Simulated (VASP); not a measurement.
# Ga2SeS3 (R-3m) in VASP: further runs

The runs below take Ga2SeS3 through single point, relaxation of cell and atoms, with PBE.

Program: VASP 6.6.1. These are calculated values, not measurements. Logs are shortened: lines on timing, memory, paths and dates and some standing lists are left out, and cuts for length are marked.

### 1 The cell of the first run

The structure is trigonal, space group R-3m (No. 166). The conventional cell has a = 6.964 Å, b = 6.964 Å, c = 9.115 Å, α = 90.00°, β = 90.00°, γ = 120.00°. Ga (site symmetry 3m) has 3 S at 2.61 Å and 1 Ga at 2.76 Å and 1 Se at 3.18 Å within 3.4 Å. Se (site symmetry -3m) has 6 S at 2.52 Å and 2 Ga at 3.18 Å within 3.3 Å. S (site symmetry 2/m) has 2 Se at 2.52 Å and 2 Ga at 2.61 Å within 3.3 Å.

The cell was generated, and may not be a known phase.

### 2 Single point, PBE

Input file INCAR:

```
SYSTEM = Ga2SeS3
  ALGO = Normal
  EDIFF = 1E-6
  ENCUT = 520
  GGA = PE
  ISIF = 2
  ISMEAR = 0
  LASPH = .True.
  LCHARG = .False.
  LREAL = .False.
  LWAVE = .False.
  NBANDS = 34
  NELM = 100
  PREC = Accurate
  SIGMA = 0.1
```

Input file KPOINTS:

```
k-points
0
Gamma
  6 6 6
  0 0 0
```

Input file POSCAR:

```
Ga2SeS3
1.0
    3.4821514718      2.0104210907      3.0383561087
   -3.4821514718      2.0104210907      3.0383561087
    0.0000000000     -4.0208421780      3.0383561109
Ga Se S
2 1 3
Direct
    0.6514455217      0.6514455217      0.6514455217
    0.3485544783      0.3485544783      0.3485544783
    0.0000000000      0.0000000000      0.0000000000
    0.0000000000      0.5000000000      0.0000000000
    0.5000000000      0.0000000000      0.0000000000
    0.0000000000      0.0000000000      0.5000000000
```

Potentials or basis: VASP PAW PBE potentials, release 64 (Ga_d, Se, S).

Started as:

```
> cat potpaw_PBE.64/Ga_d/POTCAR potpaw_PBE.64/Se/POTCAR potpaw_PBE.64/S/POTCAR > POTCAR
> mpirun -np 1 vasp_std > vasp.out
```

OUTCAR:

```text
SYSTEM = Ga2SeS3
   EDIFF = 1E-6
   ENCUT = 520
   GGA = PE
   ISIF = 2
   ISMEAR = 0
   LASPH = .True.
   LREAL = .False.
   NELM = 100
   PREC = Accurate

 ion  position               nearest neighbor table
   1  0.651  0.651  0.651-   6 2.61   5 2.61   4 2.61   2 2.76
   2  0.349  0.349  0.349-   6 2.61   5 2.61   4 2.61   1 2.76
   3  0.000  0.000  0.000-   6 2.52   6 2.52   4 2.52   5 2.52   4 2.52   5 2.52
   4  0.000  0.500  0.000-   3 2.52   3 2.52   1 2.61   2 2.61
   5  0.500  0.000  0.000-   3 2.52   3 2.52   1 2.61   2 2.61
   6  0.000  0.000  0.500-   3 2.52   3 2.52   1 2.61   2 2.61

  LATTYP: Found a trigonal (rhomboedric) cell.
 ALAT       =     5.0397201984
 COS(alpha) =     0.0451998855

  Lattice vectors:

 A1 = (   3.4821514718,   2.0104210907,   3.0383561087)
 A2 = (  -3.4821514718,   2.0104210907,   3.0383561087)
 A3 = (   0.0000000000,  -4.0208421780,   3.0383561109)

Analysis of symmetry for initial positions (statically):
=====================================================================
 Subroutine PRICEL returns:
 Original cell was already a primitive cell.

 Routine SETGRP: Setting up the symmetry group for a
 trigonal (rhombohedral) supercell.

 Subroutine GETGRP returns: Found 12 space group operations
 (whereof 12 operations were pure point group operations)
 out of a pool of 12 trial point group operations.

The static configuration has the point symmetry D_3d.

Analysis of symmetry for dynamics (positions and initial velocities):
=====================================================================
 Subroutine PRICEL returns:
 Original cell was already a primitive cell.

 Routine SETGRP: Setting up the symmetry group for a
 trigonal (rhombohedral) supercell.

 Subroutine GETGRP returns: Found 12 space group operations
 (whereof 12 operations were pure point group operations)
 out of a pool of 12 trial point group operations.

The dynamic configuration has the point symmetry D_3d.

 Subroutine INISYM returns: Found 12 space group operations
 (whereof 12 operations are pure point group operations),
 and found     1 'primitive' translations

----------------------------------------------------------------------------------------

                                     Primitive cell

  volume of cell :     127.6217

  direct lattice vectors                    reciprocal lattice vectors
     3.482151472  2.010421091  3.038356109     0.143589388  0.082901372  0.109708448
    -3.482151472  2.010421091  3.038356109    -0.143589388  0.082901372  0.109708448
     0.000000000 -4.020842178  3.038356111     0.000000000 -0.165802744  0.109708448

  length of vectors
     5.039720198  5.039720198  5.039720198     0.198812710  0.198812710  0.198812710

  position of ions in fractional coordinates (direct lattice)
     0.651445522  0.651445522  0.651445522
     0.348554478  0.348554478  0.348554478
     0.000000000  0.000000000  0.000000000
     1.000000000  0.500000000  0.000000000
     0.500000000  1.000000000  0.000000000
     0.000000000  0.000000000  0.500000000

  ion indices of the primitive-cell ions
   primitive index   ion index
                 1           1
                 2           2
                 3           3
                 4           4
                 5           5
                 6           6

----------------------------------------------------------------------------------------

 KPOINTS: k-points

Automatic generation of k-mesh.
 Grid dimensions read from file:
 generate k-points for:    6    6    6

 Generating k-lattice:

  Cartesian coordinates                     Fractional coordinates (reciprocal lattice)
     0.023931565  0.013816895  0.018284741     0.166666667 -0.000000000  0.000000000
    -0.023931565  0.013816895  0.018284741    -0.000000000  0.166666667  0.000000000
     0.000000000 -0.027633791  0.018284741     0.000000000  0.000000000  0.166666667

  Length of vectors
     0.033135452  0.033135452  0.033135452

  Shift w.r.t. Gamma in fractional coordinates (k-lattice)
     0.000000000  0.000000000  0.000000000

 Subroutine IBZKPT returns following result:
 ===========================================

 Found     32 irreducible k-points:

 Following reciprocal coordinates:
            Coordinates               Weight
  0.000000  0.000000  0.000000      1.000000
  0.166667 -0.000000 -0.000000      6.000000
  0.333333  0.000000 -0.000000      6.000000
  0.500000  0.000000  0.000000      3.000000
  0.166667  0.166667 -0.000000      6.000000
  0.333333  0.166667 -0.000000     12.000000
[... 16 lines left out ...]
  0.500000  0.500000  0.166667      6.000000
 -0.333333  0.500000  0.166667     12.000000
 [... further k-points ...]
   k-points           NKPTS =     32   k-points in BZ     NKDIM =     32   number of bands    NBANDS=     34
   number of dos      NEDOS =    301   number of ions     NIONS =      6
   total plane-waves  NPLWV =  64000
   dimension x,y,z NGX =    40 NGY =   40 NGZ =   40
   dimension x,y,z NGXF=    80 NGYF=   80 NGZF=   80
   ions per type =               2   1   3
   NGX,Y,Z   is equivalent  to a cutoff of  13.19, 13.19, 13.19 a.u.
   NGXF,Y,Z  is equivalent  to a cutoff of  26.39, 26.39, 26.39 a.u.
 SYSTEM =  Ga2SeS3
   PREC   = accura    normal or accurate (medium, high low for compatibility)
   ISTART =      0    job   : 0-new  1-cont  2-samecut
   ICHARG =      2    charge: 1-file 2-atom 10-const
   ISPIN  =      1    spin polarized calculation?
   LNONCOLLINEAR =      F non collinear calculations
   LSORBIT =      F    spin-orbit coupling
   LASPH  =      T    aspherical Exc in radial PAW
   ENCUT  =  520.0 eV  38.22 Ry    6.18 a.u.   9.37  9.37  9.37*2*pi/ulx,y,z
   NELM   =    100;   NELMIN=  2; NELMDL= -5     # of ELM steps
   EDIFF  = 0.1E-05   stopping-criterion for ELM
   LREAL  =      F    real-space projection
   EDIFFG = 0.1E-04   stopping-criterion for IOM
   NSW    =      0    number of steps for IOM
   IBRION =     -1    ionic relax: 0-MD 1-quasi-New 2-CG
   NFREE  =      0    steps in history (QN), initial steepest desc. (CG)
   ISIF   =      2    stress and relaxation
   ISYM   =      2    0-nonsym 1-usesym 2-fastsym
   POTIM  = 0.5000    time-step for ionic-motion
   TEBEG  =    0.0;   TEEND  =   0.0 temperature during run
   PSTRESS=    0.0 pullay stress
   NELECT =      50.0000    total number of electrons
   NUPDOWN=      -1.0000    fix difference up-down
   EMIN   =  10.00;   EMAX   =-10.00  energy-range for DOS
   EFERMI =   0.00;   METHOD = LEGACY
   ISMEAR =     0;   SIGMA  =   0.10  broadening in eV -4-tet -1-fermi 0-gaus
   EFERMI_NEDOS =   21; number of points for ismear=-14 and -15
   IALGO  =     38    algorithm
   IMIX   =      4    mixing-type and parameters
     AMIX     =   0.40;   BMIX     =  1.00
     AMIX_MAG =   1.60;   BMIX_MAG =  1.00
  volume/ion in A,a.u.               =      21.27       143.54
  Fermi-wavevector in a.u.,A,eV,Ry     =   1.197908  2.263717 19.524121  1.434982
  Thomas-Fermi vector in A             =   2.333810
   LORBIT       =      0    0 simple, 1 ext, 2 COOP (PROOUT), +10 PAW based schemes
   GGA     = PE    functional components
   LHFCALC =     F    Hartree Fock is set to
   AEXX    =    0.0000 exact exchange contribution
   IVDW    =     0    specifies the selected vdW correction
   LEPSILON=     F    determine dielectric tensor
   LRPA    =     F    only Hartree local field effects (RPA)
 non-spin polarized calculation
 Gauss-broadening in eV      SIGMA  =   0.10
  energy-cutoff  :      520.00
  volume of cell :      127.62
 maximum number of plane-waves:      3470
 NGX is ok and might be reduce to    40

 number of electron      50.0000001 magnetization

 Free energy of the ion-electron system (eV)
  ---------------------------------------------------
  ext. energy  EPLUGINS =         0.00000000
  ---------------------------------------------------
  free energy    TOTEN  =       -21.41455568 eV

  energy without entropy =      -21.40092109  energy(sigma->0) =      -21.40773839

 E-fermi :   4.4647     XC(G=0):  -9.7849

 val. band max:        4.4520005246   @ k =   0.5000   0.0000   0.0000
 cond. band min:       4.4748012886   @ k =  -0.1667   0.3333   0.1667
 fundamental gap:      0.0228007640
 Fermi energy:         4.4646593511

 k-point     1 :       0.0000    0.0000    0.0000
  band No.  band energies     occupation
      1     -11.7947      2.00000
      2     -10.4074      2.00000
      3     -10.3814      2.00000
      4     -10.3814      2.00000
      5     -10.3783      2.00000
      6     -10.3783      2.00000
[... 26 lines left out ...]
     33       9.3003      0.00000
     34       9.4802      0.00000

 k-point     2 :       0.1667   -0.0000   -0.0000
  band No.  band energies     occupation
      1     -11.7181      2.00000
      2     -10.4111      2.00000
      3     -10.4050      2.00000
      4     -10.3824      2.00000
      5     -10.3743      2.00000
      6     -10.3627      2.00000
[... 26 lines left out ...]
     33       9.2212      0.00000
     34       9.5558      0.00000

 k-point     3 :       0.3333    0.0000   -0.0000
  band No.  band energies     occupation
      1     -11.5415      2.00000
      2     -10.4262      2.00000
      3     -10.4201      2.00000
      4     -10.3791      2.00000
      5     -10.3711      2.00000
      6     -10.3576      2.00000
[... 26 lines left out ...]
     33       9.0952      0.00000
     34       9.7694      0.00000

 k-point     4 :       0.5000    0.0000    0.0000
  band No.  band energies     occupation
      1     -11.4367      2.00000
      2     -10.4343      2.00000
      3     -10.4259      2.00000
      4     -10.3737      2.00000
      5     -10.3726      2.00000
      6     -10.3570      2.00000
[... 26 lines left out ...]
     33       9.4575      0.00000
     34      10.6657      0.00000

 k-point     5 :       0.1667    0.1667   -0.0000
  band No.  band energies     occupation
      1     -11.6417      2.00000
      2     -10.4223      2.00000
      3     -10.4118      2.00000
      4     -10.4013      2.00000
      5     -10.3635      2.00000
      6     -10.3559      2.00000
[... 621 lines left out ...]
 k-point    22 :      -0.1667    0.3333    0.1667
  band No.  band energies     occupation
      1     -11.3759      2.00000
      2     -10.4289      2.00000
      3     -10.4103      2.00000
      4     -10.3845      2.00000
      5     -10.3761      2.00000
      6     -10.3498      2.00000
[... 26 lines left out ...]
     33       9.9324      0.00000
     34      10.2064      0.00000

 k-point    23 :       0.5000    0.5000    0.1667
  band No.  band energies     occupation
      1     -10.9550      2.00000
      2     -10.4311      2.00000
      3     -10.4171      2.00000
      4     -10.3915      2.00000
      5     -10.3534      2.00000
      6     -10.3366      2.00000
[... 26 lines left out ...]
     33      11.2230      0.00000
     34      11.3040      0.00000

 k-point    24 :      -0.3333    0.5000    0.1667
  band No.  band energies     occupation
      1     -11.0673      2.00000
      2     -10.4282      2.00000
      3     -10.4168      2.00000
      4     -10.3959      2.00000
      5     -10.3616      2.00000
      6     -10.3421      2.00000
[... 26 lines left out ...]
     33      10.3339      0.00000
     34      11.0045      0.00000

 [... further k-points ...]

------------------------ aborting loop because EDIFF is reached ----------------------------------------

  FORCE on cell =-STRESS in cart. coord.  units (eV):
  Direction    XX          YY          ZZ          XY          YZ          ZX
  --------------------------------------------------------------------------------------
  -------------------------------------------------------------------------------------
  Total        0.0101569      0.0101569      0.0091491      0.0000000     -0.0000000      0.0000000
  in kB        0.1275105      0.1275105      0.1148594      0.0000000     -0.0000000      0.0000000
  external PRESSURE =       0.1232935 kB  Pullay stress =       0.0000000 kB

 VOLUME and BASIS-vectors are now :
 -----------------------------------------------------------------------------
  energy-cutoff  :      520.00
  volume of cell :      127.62
      direct lattice vectors                 reciprocal lattice vectors
     3.482151472  2.010421091  3.038356109     0.143589388  0.082901372  0.109708448
    -3.482151472  2.010421091  3.038356109    -0.143589388  0.082901372  0.109708448
     0.000000000 -4.020842178  3.038356111     0.000000000 -0.165802744  0.109708448

 POSITION                                       TOTAL-FORCE (eV/Angst)
 -----------------------------------------------------------------------------------
      0.00000      0.00000      5.93797        -0.000000     -0.000000     -0.010351
      0.00000      0.00000      3.17710        -0.000000      0.000000      0.010351
      0.00000      0.00000      0.00000        -0.000000     -0.000000      0.000000
     -1.74108      1.00521      1.51918         0.000000      0.000000      0.000000
      1.74108      1.00521      1.51918        -0.000000      0.000000      0.000000
      0.00000     -2.01042      1.51918        -0.000000     -0.000000      0.000000
 -----------------------------------------------------------------------------------
    total drift:                                0.000000     -0.000000     -0.000000

  FREE ENERGIE OF THE ION-ELECTRON SYSTEM (eV)
  ---------------------------------------------------
  free  energy   TOTEN  =       -21.4145556847 eV

  energy  without entropy=      -21.4009210916  energy(sigma->0) =      -21.40773839
```

Wall time 1.8 min (1 thread of Intel Xeon 8481C, shared host); peak memory 0.31 GiB.

Results:

| Property | Result |
| --- | --- |
| Free energy | -21.4146 eV |
| Pressure | 0.0 GPa |
| Largest force | 0.010 eV/Å |
| Band gap on the k mesh | zero (bands 25 and 26 overlap by 1.79 eV) |

Forces in eV/Å, atoms in the order of the input:
```
Ga   0.000  0.000 -0.010
Ga   0.000  0.000  0.010
Se   0.000  0.000  0.000
S    0.000  0.000  0.000
S    0.000  0.000  0.000
S    0.000  0.000  0.000
```

(Part 1 of 2 ends here.)

The gap in the log of VASP goes by the Fermi energy; the results here count the filled bands.